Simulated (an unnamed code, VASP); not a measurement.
## Sn8O15 in VASP and in the unnamed code

```xyz
23
Lattice="4.8275 4.8275 0.0000 -4.8275 4.8275 0.0000 0.0000 0.0000 6.4759" Properties=species:S:1:pos:R:3 pbc="T T T"
Sn   -2.4377    2.3961    1.5600
Sn    2.4033    2.4101    1.6189
Sn    0.0034    0.0099   -0.0005
Sn   -0.0284    4.8053   -0.0009
Sn   -2.4398    2.3939    4.9145
Sn    2.4042    2.4109    4.8562
Sn   -0.0058    0.0000    3.2373
Sn    0.0871    4.9220    3.2369
O    -3.8577    3.8992    1.6361
O     0.8732    3.8532    1.6380
O    -0.9378    0.9728    1.6360
O    -0.9842    5.7041    1.6379
O     1.4699    1.4794   -0.0009
O     1.4411    6.2781    0.0003
O    -1.4969    3.3334   -0.0020
O     3.3582    3.3621    0.0002
O    -3.8591    3.8978    4.8391
O     0.8762    3.8563    4.8365
O    -0.9384    0.9720    4.8388
O    -0.9817    5.7065    4.8365
O     1.4675    1.4782    3.2382
O     1.5467    6.3830    3.2365
O     3.3466    3.3486    3.2371
```

Alike in both runs: functional PBE; k mesh 1 × 1 × 1; occupations fermi-dirac, width 0.01 eV; no spin polarisation.

The unnamed code relaxed the structure, and its values are those at the end. VASP's run is a single point on that final structure, the one shown.

```csv
,VASP,unnamed code
version,VASP 6.6.1,unnamed code
potentials or method,"VASP PAW PBE potentials, release 64 (Sn_d, O)",plane-wave PAW DFT
plane-wave cutoff (eV),520,420
valence electrons in the cell,202,202
```

The unnamed code gave:

| Property | Result |
| --- | --- |
| rms of the force components (eV/Å) | 0.003 |

**Question.** Which values does VASP return?

**Answer.** rms of the force components (eV/Å): 0.013.

The k mesh is coarse, so the values compare programs but aren't converged.

Cost of the runs:

- unnamed code: 2.8 s of wall time on 1 NVIDIA H100 GPU, with 2 threads of an AMD EPYC 7R13 (Zen 3).

Each time is that of a single run on a shared host, so it is rough. The unnamed code's time covers its whole relaxation, of 5 steps. The unnamed code was a development build. These times show the scale of the cost.
